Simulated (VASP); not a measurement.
A run of VASP 6.6.1 is set up as follows.

Contents of INCAR:

```
  PREC = Accurate
  ENCUT = 600
  EDIFF = 1E-7
  ISMEAR = 0
  SIGMA = 0.1
  LREAL = False
  LASPH = True
  NELM = 60
  ALGO = Normal
  ISIF = 3
  LWAVE = False
  LCHARG = False
  GGA = PE
  IBRION = 2
  NSW = 90
  EDIFFG = -0.04
```

Contents of KPOINTS:

```
Automatic mesh
0
Gamma
  4 4 4
```

POSCAR

```
Ga2H3
1.0
    0.0000000000      3.8144925800      3.8144925800
    3.8144925800      0.0000000000      3.8144925800
    3.8144925800      3.8144925800      0.0000000000
Ga H
4 6
Direct
    0.0000000000      0.0000000000      0.0000000000
    0.7500000000      0.7500000000      0.7500000000
    0.2500000000      0.2500000000      0.2500000000
    0.5000000000      0.5000000000      0.5000000000
    0.2870163900      0.7129836100      0.7129836100
    0.7129836100      0.2870163900      0.2870163900
    0.7129836100      0.2870163900      0.7129836100
    0.2870163900      0.7129836100      0.2870163900
    0.7129836100      0.7129836100      0.2870163900
    0.2870163900      0.2870163900      0.7129836100
```

Potentials or basis: VASP PAW PBE potentials, release 64 (Ga_d, H).

Run with:

```bash
$ cat potpaw_PBE.64/Ga_d/POTCAR potpaw_PBE.64/H/POTCAR > POTCAR
$ mpirun -np 1 vasp_std > vasp.out
```

Problem. What does it give for the space group after relaxing (to 0.1 Å)?

Solution. Pm-3m (No. 221).

Problem. What does it give for the band gap on the k mesh?

Solution. Zero (bands 29 and 30 overlap by 2.72 eV).

The path:
```csv
step,energy change (eV),largest force (eV/Å),pressure (GPa),volume (Å³)
1,0.0000,1.3453,6.10,111.00
2,-0.5023,0.5655,0.65,117.93
3,-0.5799,0.2394,-1.85,122.38
4,-0.6270,0.2194,-1.40,119.99
5,-0.7081,0.1668,0.43,113.03
6,-0.7121,0.1473,1.24,110.74
7,-0.7329,0.0461,0.50,111.45
8,-0.7364,0.0046,0.02,111.92
```

Caveat: the highest band is partly filled, so the run has too few bands.

Timing: the PBE cell relaxation behind this (10 atoms in its input) needed 2.7 min (wall time) on one MPI rank of Intel Xeon 6975P-C (Granite Rapids). The host was shared, so the time is rough.
